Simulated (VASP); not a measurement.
**TiHg: single point with LDA**

TiHg:

```
CELL_PARAMETERS angstrom
2.94242 0.00000 0.00000
0.00000 2.94242 0.00000
0.00000 0.00000 4.00340
ATOMIC_POSITIONS crystal
Ti 0.50000 0.50000 0.50000
Hg 0.00000 0.00000 0.00000
```

```
Program             : VASP 6.6.1
Task                : single point
Functional          : LDA
Potentials or basis : VASP PAW LDA potentials, release 64 (Ti_sv, Hg)
Cutoff              : 520 eV
k mesh              : 14 × 14 × 10
Occupations         : fermi-dirac, width 0.15 eV
Spin                : no spin polarisation
```

```
Pressure               : 1.1 GPa
Band gap on the k mesh : zero (bands 12 and 13 overlap by 1.24 eV)
```

Levels at points of the mesh, in eV from the Fermi level:
```csv
k point,band 10,band 11,band 12,band 13,band 14,band 15
"(0.00, 0.00, 0.00)",-6.61,-0.54,-0.34,1.14,2.10,2.10
"(0.50, 0.00, 0.00)",-3.96,-3.39,-1.23,-0.50,1.21,1.87
"(0.50, 0.50, 0.00)",-2.11,0.33,0.33,1.28,1.28,1.54
"(0.00, 0.00, 0.50)",-6.59,-4.84,-0.84,0.68,1.29,1.29
"(0.50, 0.00, 0.50)",-3.61,-1.87,-0.75,-0.30,1.71,2.09
"(0.50, 0.50, 0.50)",-2.28,-1.84,-1.84,1.59,1.67,3.46
```

Run time: 3.6 min on 1 thread of Intel(R) Xeon(R) Platinum 8488C (Sapphire Rapids), with other jobs on the host, peak memory 0.25 GiB.

Caveat: spin-orbit coupling is left out, which moves the levels of the heavy elements.
